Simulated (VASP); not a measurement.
BeZnSe2, 4 atoms in the cell. Symmetry: R3m, No. 160, trigonal system. The conventional cell has a = 3.830 Å, b = 3.830 Å, c = 18.845 Å, α = 90.00°, β = 90.00°, γ = 120.00°. Within 2.9 Å of Be (site symmetry 3m) lie 4 Se at 2.22 to 2.32 Å. Zn (site symmetry 3m) has 4 Se at 2.40 to 2.44 Å within 3.2 Å. Within 3.1 Å of Se (site symmetry 3m) lie 3 Be at 2.32 Å and 1 Zn at 2.44 Å. Se (site symmetry 3m) has 1 Be at 2.22 Å and 3 Zn at 2.40 Å within 2.9 Å. 

* Program: VASP 6.6.1
* Task: G0W0 quasiparticle levels
* Functional: r2SCAN
* Potentials or basis: VASP PAW PBE potentials, release 64 (Be_GW, Zn_GW, Se_GW)
* Cutoff: 500 eV
* k mesh: 2 × 2 × 2
* Occupations: gaussian, width 0.01 eV
* Spin: no spin polarisation
* Dipole correction: no
* GW scheme: G0W0
* GW iterations: 1
* Cutoff of the response function: 60
* Frequency points: 48
* Empty bands: 209
* Further INCAR settings: ALGO = EVGW0; EDIFF = 1e-08; NBANDS = 222

Potentials or basis: VASP PAW PBE potentials, release 64 (Be_GW, Zn_GW, Se_GW).

Launch:

```bash
$ cat potpaw_PBE.64/Be_GW/POTCAR potpaw_PBE.64/Zn_GW/POTCAR potpaw_PBE.64/Se_GW/POTCAR > POTCAR
$ cp INCAR.step1 INCAR
$ mpirun -np 1 vasp_std > vasp.out
$ cp INCAR.step2 INCAR
$ mpirun -np 1 vasp_std > vasp.out
$ cp INCAR.step3 INCAR
$ mpirun -np 1 vasp_std > vasp.out
```

Hardware: 1 thread of Intel(R) Xeon(R) 6975P-C (Granite Rapids), with other jobs on the host.

Task: How long does it take, and how much memory?

Result: It took 4.3 min on 1 thread of Intel(R) Xeon(R) 6975P-C (Granite Rapids) (shared host), peak memory 0.78 GiB. Counts: k points 4.
